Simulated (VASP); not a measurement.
# Si (I4/mmm) in VASP: relaxation of cell and atoms with PBEsol

Aim: the relaxation of cell and atoms of Si with PBEsol.

Everything below comes from runs of VASP 6.6.1. Logs are shortened: lines on timing, memory, paths and dates and some standing lists are left out, and cuts for length are marked.

### 1 The cell of the first run

Symmetry: I4/mmm, No. 139, tetragonal system. Conventional cell: a = 6.651 Å, b = 6.651 Å, c = 3.845 Å, α = 90.00°, β = 90.00°, γ = 90.00°. Within 3.1 Å of Si (site symmetry m2m) lie 4 Si at 2.34 to 2.38 Å.

### 2 Relaxation of cell and atoms, PBEsol

Contents of INCAR:

```
ALGO = Normal ; EDIFF = 1E-6
EDIFFG = -0.01 ; ENCUT = 600
GGA = PS ; IBRION = 2
ISIF = 3 ; ISMEAR = 0
LASPH = True ; LCHARG = False
LREAL = False ; LWAVE = False
NELM = 100 ; NSW = 100
PREC = Accurate ; SIGMA = 0.01
```

Contents of KPOINTS:

```
k-points
0
Gamma
  10 10 10
```

Contents of POSCAR:

```
Si
1.0
   -3.3254442900      3.3254442900      1.9223856600
    3.3254442900     -3.3254442900      1.9223856600
    3.3254442900      3.3254442900     -1.9223856600
Si
4
Direct
    0.1788010600      0.1788010600      0.3576021200
    0.8211989400      0.8211989400      0.6423978800
    0.1788010600      0.8211989400      0.0000000000
    0.8211989400      0.1788010600      0.0000000000
```

Potentials or basis: VASP PAW PBE potentials, release 64 (Si).

Launch:

```sh
$ cat potpaw_PBE.64/Si/POTCAR > POTCAR
$ mpirun -np 1 vasp_std > vasp.out
```

OUTCAR:

```text
EDIFF = 1E-6
   EDIFFG = -0.01
   ENCUT = 600
   GGA = PS
   IBRION = 2
   ISIF = 3
   ISMEAR = 0
   LASPH = True
   LREAL = False
   NELM = 100
   NSW = 100
   PREC = Accurate

 ion  position               nearest neighbor table
   1  0.179  0.179  0.358-   2 2.34   2 2.34   3 2.38   4 2.38
   2  0.821  0.821  0.642-   1 2.34   1 2.34   4 2.38   3 2.38
   3  0.179  0.821  0.000-   4 2.34   4 2.34   2 2.38   1 2.38
   4  0.821  0.179  0.000-   3 2.34   3 2.34   2 2.38   1 2.38

  LATTYP: Found a body centered tetragonal cell.
 ALAT       =     6.6508885800
 C/A-ratio  =     0.5780838566

  Lattice vectors:

 A1 = (  -3.3254442900,   3.3254442900,   1.9223856600)
 A2 = (   3.3254442900,  -3.3254442900,   1.9223856600)
 A3 = (   3.3254442900,   3.3254442900,  -1.9223856600)

Analysis of symmetry for initial positions (statically):
=====================================================================
 Subroutine PRICEL returns:
 Original cell was already a primitive cell.

 Routine SETGRP: Setting up the symmetry group for a
 body centered tetragonal supercell.

 Subroutine GETGRP returns: Found 16 space group operations
 (whereof 16 operations were pure point group operations)
 out of a pool of 16 trial point group operations.

The static configuration has the point symmetry D_4h.

Analysis of symmetry for dynamics (positions and initial velocities):
=====================================================================
 Subroutine PRICEL returns:
 Original cell was already a primitive cell.

 Routine SETGRP: Setting up the symmetry group for a
 body centered tetragonal supercell.

 Subroutine GETGRP returns: Found 16 space group operations
 (whereof 16 operations were pure point group operations)
 out of a pool of 16 trial point group operations.

The dynamic configuration has the point symmetry D_4h.

 Subroutine INISYM returns: Found 16 space group operations
 (whereof 16 operations are pure point group operations),
 and found     1 'primitive' translations

----------------------------------------------------------------------------------------

                                     Primitive cell

  volume of cell :      85.0354

  direct lattice vectors                    reciprocal lattice vectors
    -3.325444290  3.325444290  1.922385660     0.000000000  0.150355849  0.260093492
     3.325444290 -3.325444290  1.922385660     0.150355849  0.000000000  0.260093492
[... 110 lines left out ...]
  volume/ion in A,a.u.               =      21.26       143.46
  Fermi-wavevector in a.u.,A,eV,Ry     =   0.938098  1.772748 11.973506  0.880028
  Thomas-Fermi vector in A             =   2.065276
   LORBIT       =      0    0 simple, 1 ext, 2 COOP (PROOUT), +10 PAW based schemes
   GGA     = PS    functional components
   LHFCALC =     F    Hartree Fock is set to
   AEXX    =    0.0000 exact exchange contribution
   IVDW    =     0    specifies the selected vdW correction
   LEPSILON=     F    determine dielectric tensor
   LRPA    =     F    only Hartree local field effects (RPA)
 conjugate gradient relaxation of ions
 non-spin polarized calculation
 Gauss-broadening in eV      SIGMA  =   0.01
  energy-cutoff  :      600.00
  volume of cell :       85.04
 maximum number of plane-waves:      2876
 NGX is ok and might be reduce to    42

--------------------------------------- Ionic step        1  -------------------------------------------

 number of electron      16.0000001 magnetization

 Free energy of the ion-electron system (eV)
  ---------------------------------------------------
  ext. energy  EPLUGINS =         0.00000000
  ---------------------------------------------------
  free energy    TOTEN  =       -22.54595731 eV

  energy without entropy =      -22.54595731  energy(sigma->0) =      -22.54595731

------------------------ aborting loop because EDIFF is reached ----------------------------------------

  FORCE on cell =-STRESS in cart. coord.  units (eV):
  Direction    XX          YY          ZZ          XY          YZ          ZX
  --------------------------------------------------------------------------------------
  -------------------------------------------------------------------------------------
  Total       -0.0986760     -0.0986760     -0.1671248      0.0000000      0.0000000      0.0000000
  in kB       -1.8591837     -1.8591837     -3.1488480      0.0000000      0.0000000      0.0000000
  external PRESSURE =      -2.2890718 kB  Pullay stress =       0.0000000 kB
[... 63 lines left out ...]
--------------------------------------- Ionic step        3  -------------------------------------------

 number of electron      16.0000001 magnetization

 Free energy of the ion-electron system (eV)
  ---------------------------------------------------
  ext. energy  EPLUGINS =         0.00000000
  ---------------------------------------------------
  free energy    TOTEN  =       -22.54614596 eV

  energy without entropy =      -22.54614596  energy(sigma->0) =      -22.54614596

 E-fermi :   5.4940     XC(G=0):  -9.2471

 val. band max:        5.4362046379   @ k =   0.5000   0.5000   0.5000
 cond. band min:       5.6696713767   @ k =  -0.1000  -0.2000   0.1000
 fundamental gap:      0.2334667389
 Fermi energy:         5.4939874183

 k-point     1 :       0.0000    0.0000    0.0000
  band No.  band energies     occupation
      1      -6.6575      2.00000
      2      -2.4006      2.00000
      3      -0.1613      2.00000
      4      -0.1613      2.00000
      5       1.6238      2.00000
      6       3.9412      2.00000
      7       3.9412      2.00000
      8       4.8688      2.00000
      9       6.8031      0.00000
     10       6.9766      0.00000
     11       6.9766      0.00000
     12       7.6844      0.00000
[... 331 lines left out ...]
 k-point    24 :       0.4000    0.3000   -0.0000
  band No.  band energies     occupation
      1      -4.9684      2.00000
      2      -3.7795      2.00000
      3      -1.6973      2.00000
      4       0.3683      2.00000
      5       1.1815      2.00000
      6       2.4194      2.00000
      7       3.3863      2.00000
      8       4.0493      2.00000
      9       6.7566      0.00000
     10       7.1442      0.00000
     11       8.4052      0.00000
     12       9.1770      0.00000

 [... further k-points ...]

------------------------ aborting loop because EDIFF is reached ----------------------------------------

  FORCE on cell =-STRESS in cart. coord.  units (eV):
  Direction    XX          YY          ZZ          XY          YZ          ZX
  --------------------------------------------------------------------------------------
  -------------------------------------------------------------------------------------
  Total        0.0208850      0.0208850     -0.0146411      0.0000000     -0.0000000     -0.0000000
  in kB        0.3945872      0.3945872     -0.2766190      0.0000000     -0.0000000     -0.0000000
  external PRESSURE =       0.1708518 kB  Pullay stress =       0.0000000 kB
[... 19 lines left out ...]
  FREE ENERGIE OF THE ION-ELECTRON SYSTEM (eV)
  ---------------------------------------------------
  free  energy   TOTEN  =       -22.5461459553 eV

  energy  without entropy=      -22.5461459553  energy(sigma->0) =      -22.54614596

 reached required accuracy - stopping structural energy minimisation
```

Wall time 5.4 min (1 thread of Intel Xeon 8259CL, shared host); peak memory 0.32 GiB.

Results:

- Free energy: -22.5461 eV
- Relaxed volume: 21.20 Å³/atom
- Relaxed cell: a = 5.076 Å, b = 5.076 Å, c = 5.076 Å, α = 98.22°, β = 98.22°, γ = 135.55°
- Space group after relaxing (to 0.1 Å): I4/mmm (No. 139)
- Energy gained by relaxing: 0.0 meV/atom
- Ionic steps: 3
- Pressure after relaxing: 0.0 GPa
- Largest force after relaxing: 0.003 eV/Å
- Band gap on the k mesh: 0.23 eV (least direct gap 0.29 eV)

Forces in eV/Å, atoms in the order of the input:
```
Si  -0.002 -0.002  0.000
Si   0.002  0.002  0.000
Si   0.002 -0.002  0.000
Si  -0.002  0.002  0.000
```

Step by step:
```
step  energy change (eV)  largest force (eV/Å)  pressure (GPa)  volume (Å³)
   1              0.0000                0.0108           -0.23        85.04
   2             -0.0001                0.0013            0.15        84.66
   3             -0.0002                0.0032            0.02        84.80
```

Final structure:
```
Si
1.0
    -3.32296    3.32296    1.91996
     3.32296   -3.32296    1.91996
     3.32296    3.32296   -1.91996
Si
4
Cartesian
  1.1881 1.1881 0.0000
  2.1349 2.1349 1.9200
  2.1349 -2.1349 1.9200
  -2.1349 2.1349 1.9200
```

Levels at points of the mesh, in eV from the valence-band top:
```csv
k point,band 4,band 5,band 6,band 7,band 8,band 9,band 10,band 11,band 12
"(0.00, 0.00, 0.00)",-5.60,-3.81,-1.50,-1.50,-0.57,1.37,1.54,1.54,2.25
"(0.50, 0.00, 0.00)",-6.16,-4.40,-3.55,-2.41,-1.44,0.74,2.31,2.94,3.42
"(0.50, 0.50, 0.00)",-4.96,-2.88,-2.02,-1.93,-1.63,1.55,1.84,1.88,3.93
"(0.50, 0.50, 0.50)",-5.09,-2.96,-0.22,0.00,0.00,0.29,3.22,3.45,3.98
```

Caveat: the PAW data sets were made with another functional, which shifts forces and pressure a little.
